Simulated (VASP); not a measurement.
# NbN (Fm-3m) in VASP: notebook, part 3 of 3

VASP 6.6.1. The steps go on from the part before.

**5. Single point, LDA+U, collinear spin**

INCAR

```
SYSTEM = NbN
ALGO = Normal
EDIFF = 1E-6
ENCUT = 600
GGA_COMPAT = .FALSE.
ISIF = 2
ISMEAR = 0
ISPIN = 2
LASPH = .TRUE.
LCHARG = .FALSE.
LDAU = .TRUE.
LDAUJ = 0 0
LDAUL = 2 -1
LDAUPRINT = 1
LDAUTYPE = 2
LDAUU = 3 0
LMAXMIX = 4
LORBIT = 11
LREAL = .FALSE.
LWAVE = .FALSE.
MAGMOM = 2 0
NBANDS = 20
NELM = 200
PREC = Accurate
SIGMA = 0.05
```

KPOINTS

```
k-points
0
G
  7 7 7
  0 0 0
```

POSCAR

```
NbN
1.0
    0.0000000000      2.1945007300      2.1945007300
    2.1945007300      0.0000000000      2.1945007300
    2.1945007300      2.1945007300      0.0000000000
Nb N
1 1
Direct
    0.5000000000      0.5000000000      0.5000000000
    0.0000000000      0.0000000000      0.0000000000
```

Potentials or basis: VASP PAW LDA potentials, release 64 (Nb_sv, N).

Started as:

```sh
cat potpaw_LDA.64/Nb_sv/POTCAR potpaw_LDA.64/N/POTCAR > POTCAR
mpirun -np 1 vasp_std > vasp.out
```

OUTCAR:

```text
SYSTEM = NbN
   EDIFF = 1E-6
   ENCUT = 600
   ISIF = 2
   ISMEAR = 0
   ISPIN = 2
   LASPH = .TRUE.
   LORBIT = 11
   LREAL = .FALSE.
   NELM = 200
   PREC = Accurate

 ion  position               nearest neighbor table
   1  0.500  0.500  0.500-   2 2.19   2 2.19   2 2.19   2 2.19   2 2.19   2 2.19
   2  0.000  0.000  0.000-   1 2.19   1 2.19   1 2.19   1 2.19   1 2.19   1 2.19

  LATTYP: Found a face centered cubic cell.
 ALAT       =     4.3890014600

  Lattice vectors:

 A1 = (   0.0000000000,   2.1945007300,   2.1945007300)
 A2 = (   2.1945007300,   0.0000000000,   2.1945007300)
 A3 = (   2.1945007300,   2.1945007300,   0.0000000000)

Analysis of symmetry for initial positions (statically):
=====================================================================
 Subroutine PRICEL returns:
 Original cell was already a primitive cell.

 Routine SETGRP: Setting up the symmetry group for a
 face centered cubic supercell.

 Subroutine GETGRP returns: Found 48 space group operations
 (whereof 48 operations were pure point group operations)
 out of a pool of 48 trial point group operations.

The static configuration has the point symmetry O_h .

Analysis of symmetry for dynamics (positions and initial velocities):
=====================================================================
 Subroutine PRICEL returns:
 Original cell was already a primitive cell.

 Routine SETGRP: Setting up the symmetry group for a
 face centered cubic supercell.

 Subroutine GETGRP returns: Found 48 space group operations
 (whereof 48 operations were pure point group operations)
 out of a pool of 48 trial point group operations.

The dynamic configuration has the point symmetry O_h .

Analysis of structural, dynamic, and magnetic symmetry:
=====================================================================
 Subroutine PRICEL returns:
 Original cell was already a primitive cell.

 Routine SETGRP: Setting up the symmetry group for a
 face centered cubic supercell.

 Subroutine GETGRP returns: Found 48 space group operations
 (whereof 48 operations were pure point group operations)
 out of a pool of 48 trial point group operations.

The overall configuration has the point symmetry O_h .

 Subroutine INISYM returns: Found 48 space group operations
 (whereof 48 operations are pure point group operations),
 and found     1 'primitive' translations

----------------------------------------------------------------------------------------

                                     Primitive cell

  volume of cell :      21.1367

  direct lattice vectors                    reciprocal lattice vectors
     0.000000000  2.194500730  2.194500730    -0.227842257  0.227842257  0.227842257
     2.194500730  0.000000000  2.194500730     0.227842257 -0.227842257  0.227842257
     2.194500730  2.194500730  0.000000000     0.227842257  0.227842257 -0.227842257

  length of vectors
     3.103492695  3.103492695  3.103492695     0.394634366  0.394634366  0.394634366

  position of ions in fractional coordinates (direct lattice)
[... 120 lines left out ...]

 onsite density matrix

spin component  1

  0.2413 -0.0000  0.0000  0.0000 -0.0000
 -0.0000  0.2413  0.0000  0.0000  0.0000
  0.0000  0.0000  0.1765  0.0000 -0.0000
  0.0000  0.0000  0.0000  0.2413  0.0000
 -0.0000  0.0000 -0.0000  0.0000  0.1765

spin component  2

  0.2706 -0.0000  0.0000  0.0000 -0.0000
 -0.0000  0.2706  0.0000  0.0000  0.0000
  0.0000  0.0000  0.1789  0.0000 -0.0000
  0.0000  0.0000  0.0000  0.2706  0.0000
 -0.0000  0.0000 -0.0000  0.0000  0.1789

 occupancies and eigenvectors

  o =  0.1765  v =  0.0000 -0.0000  0.0774 -0.0000 -0.9970  0.0000  0.0000  0.0000  0.0000  0.0000      0.0000  0.0000  0.0000  0.0000  0.0000  0.0000  0.0000  0.0000  0.0000  0.0000
  o =  0.1765  v =  0.0000  0.0000  0.9970  0.0000  0.0774  0.0000  0.0000  0.0000  0.0000  0.0000      0.0000  0.0000  0.0000  0.0000  0.0000  0.0000  0.0000  0.0000  0.0000  0.0000
  o =  0.1789  v =  0.0000  0.0000  0.0000  0.0000  0.0000  0.0000  0.0000  0.0041  0.0000  1.0000      0.0000  0.0000  0.0000  0.0000  0.0000  0.0000  0.0000  0.0000  0.0000  0.0000
  o =  0.1789  v =  0.0000  0.0000  0.0000  0.0000  0.0000  0.0000 -0.0000 -1.0000  0.0000  0.0041      0.0000  0.0000  0.0000  0.0000  0.0000  0.0000  0.0000  0.0000  0.0000  0.0000
  o =  0.2413  v =  0.0000 -0.6735  0.0000  0.7392  0.0000  0.0000  0.0000  0.0000  0.0000  0.0000      0.0000  0.0000  0.0000  0.0000  0.0000  0.0000  0.0000  0.0000  0.0000  0.0000
  o =  0.2413  v =  0.0000  0.7392 -0.0000  0.6735 -0.0000  0.0000  0.0000  0.0000  0.0000  0.0000      0.0000  0.0000  0.0000  0.0000  0.0000  0.0000  0.0000  0.0000  0.0000  0.0000
  o =  0.2413  v =  1.0000  0.0000  0.0000  0.0000  0.0000  0.0000  0.0000  0.0000  0.0000  0.0000      0.0000  0.0000  0.0000  0.0000  0.0000  0.0000  0.0000  0.0000  0.0000  0.0000
  o =  0.2706  v =  0.0000  0.0000  0.0000  0.0000  0.0000  0.0000 -0.9633  0.0000 -0.2685  0.0000      0.0000  0.0000  0.0000  0.0000  0.0000  0.0000  0.0000  0.0000  0.0000  0.0000
  o =  0.2706  v =  0.0000  0.0000  0.0000  0.0000  0.0000  0.0000 -0.2685  0.0000  0.9633 -0.0000      0.0000  0.0000  0.0000  0.0000  0.0000  0.0000  0.0000  0.0000  0.0000  0.0000
  o =  0.2706  v =  0.0000  0.0000  0.0000  0.0000  0.0000  1.0000  0.0000  0.0000  0.0000  0.0000      0.0000  0.0000  0.0000  0.0000  0.0000  0.0000  0.0000  0.0000  0.0000  0.0000

 number of electron      17.9999999 magnetization      -0.1111672

 Free energy of the ion-electron system (eV)
  ---------------------------------------------------
  ext. energy  EPLUGINS =         0.00000000
  ---------------------------------------------------
  free energy    TOTEN  =       -20.14951803 eV

  energy without entropy =      -20.14780107  energy(sigma->0) =      -20.14865955

 E-fermi :  14.2001     XC(G=0): -13.6630

 val. band max:       14.1180051287   @ k =  -0.2857   0.1429   0.0000
 cond. band min:      14.2142502980   @ k =   0.2857   0.0000   0.0000
 fundamental gap:      0.0962451693
 Fermi energy:        14.2001221806

 spin component 1

 k-point     1 :       0.0000    0.0000    0.0000
  band No.  band energies     occupation
      1     -42.4520      1.00000
      2     -18.2427      1.00000
      3     -18.2427      1.00000
      4     -18.2427      1.00000
      5      -3.4336      1.00000
      6      10.7061      1.00000
[... 436 lines left out ...]
      6       7.1082      1.00000
[... 12 lines left out ...]
     19      33.6132      0.00000
     20      37.8649      0.00000
 Fermi energy:        14.2001221806

 spin component 2

 k-point     1 :       0.0000    0.0000    0.0000
  band No.  band energies     occupation
      1     -42.5099      1.00000
      2     -18.3052      1.00000
      3     -18.3052      1.00000
      4     -18.3052      1.00000
      5      -3.4462      1.00000
      6      10.7009      1.00000
[... 449 lines left out ...]
     19      33.5500      0.00000
     20      37.8263      0.00000

------------------------ aborting loop because EDIFF is reached ----------------------------------------

  FORCE on cell =-STRESS in cart. coord.  units (eV):
  Direction    XX          YY          ZZ          XY          YZ          ZX
  --------------------------------------------------------------------------------------
  -------------------------------------------------------------------------------------
  Total       -0.0585197     -0.0585197     -0.0585197      0.0000000      0.0000000      0.0000000
  in kB       -4.4358372     -4.4358372     -4.4358372      0.0000000      0.0000000      0.0000000
  external PRESSURE =      -4.4358372 kB  Pullay stress =       0.0000000 kB

 VOLUME and BASIS-vectors are now :
 -----------------------------------------------------------------------------
  energy-cutoff  :      600.00
  volume of cell :       21.14
      direct lattice vectors                 reciprocal lattice vectors
     0.000000000  2.194500730  2.194500730    -0.227842257  0.227842257  0.227842257
     2.194500730  0.000000000  2.194500730     0.227842257 -0.227842257  0.227842257
     2.194500730  2.194500730  0.000000000     0.227842257  0.227842257 -0.227842257

 POSITION                                       TOTAL-FORCE (eV/Angst)
 -----------------------------------------------------------------------------------
      2.19450      2.19450      2.19450         0.000000      0.000000      0.000000
      0.00000      0.00000      0.00000        -0.000000     -0.000000     -0.000000
 -----------------------------------------------------------------------------------
    total drift:                                0.000000      0.000000      0.000000

  FREE ENERGIE OF THE ION-ELECTRON SYSTEM (eV)
  ---------------------------------------------------
  free  energy   TOTEN  =       -20.1495180309 eV

  energy  without entropy=      -20.1478010714  energy(sigma->0) =      -20.14865955

 total charge

# of ion       s       p       d       tot
------------------------------------------
    1        2.162   6.067   2.217  10.447
    2        1.221   2.515   0.000   3.735
--------------------------------------------------
tot          3.383   8.582   2.217  14.182

 magnetization (x)

# of ion       s       p       d       tot
------------------------------------------
    1       -0.000  -0.000  -0.092  -0.092
    2        0.000   0.002   0.000   0.003
--------------------------------------------------
tot          0.000   0.002  -0.092  -0.090
```

OSZICAR:

```text
N       E                     dE             d eps       ncg     rms          rms(c)
DAV:   1     0.181587093659E+03    0.18159E+03   -0.10420E+04  1600   0.107E+03
DAV:   2    -0.128986780473E+02   -0.19449E+03   -0.18310E+03  1712   0.382E+02
DAV:   3    -0.233100482134E+02   -0.10411E+02   -0.10177E+02  2976   0.796E+01
DAV:   4    -0.234695218449E+02   -0.15947E+00   -0.15894E+00  2204   0.779E+00
DAV:   5    -0.234743672733E+02   -0.48454E-02   -0.48448E-02  2140   0.125E+00    0.139E+01
DAV:   6    -0.203075191292E+02    0.31668E+01   -0.64663E+00  2632   0.278E+01    0.490E+00
DAV:   7    -0.201833727526E+02    0.12415E+00   -0.49951E-01  2220   0.646E+00    0.228E+00
DAV:   8    -0.201540208336E+02    0.29352E-01   -0.14166E-01  2624   0.328E+00    0.129E+00
DAV:   9    -0.201503265163E+02    0.36943E-02   -0.51671E-03  2092   0.626E-01    0.413E-01
DAV:  10    -0.201498345641E+02    0.49195E-03   -0.40069E-03  2548   0.653E-01    0.202E-01
DAV:  11    -0.201495604414E+02    0.27412E-03   -0.65065E-04  2420   0.263E-01    0.509E-02
DAV:  12    -0.201495219874E+02    0.38454E-04   -0.74663E-05  2476   0.105E-01    0.359E-02
DAV:  13    -0.201495191750E+02    0.28124E-05   -0.45166E-06  2296   0.224E-02    0.196E-02
DAV:  14    -0.201495180421E+02    0.11328E-05   -0.16966E-06  1772   0.108E-02    0.384E-03
DAV:  15    -0.201495180309E+02    0.11263E-07   -0.12137E-07  1124   0.343E-03
   1 F= -.20149518E+02 E0= -.20148660E+02  d E =-.171696E-02  mag=    -0.1109
```

Run time: 52 s. Hardware: 1 thread of Intel Xeon 8259CL, shared host; peak memory 0.16 GiB.

What came out:

```
Free energy                                           : -20.1495 eV
Pressure                                              : -0.4 GPa
Net moment                                            : -0.11 μB per cell
Site moments                                          : Nb -0.09; N +0.00 μB
Valence electrons inside the program's atomic spheres : Nb 10.45; N 3.73
```

Eigenvalues of the final occupation matrices:
```csv
site,spin,trace,eigenvalues
site 1 d,1,1.08,0.18 0.18 0.24 0.24 0.24
site 1 d,2,1.17,0.18 0.18 0.27 0.27 0.27
```

Caveat: a moment this small can come from the mesh or the smearing.
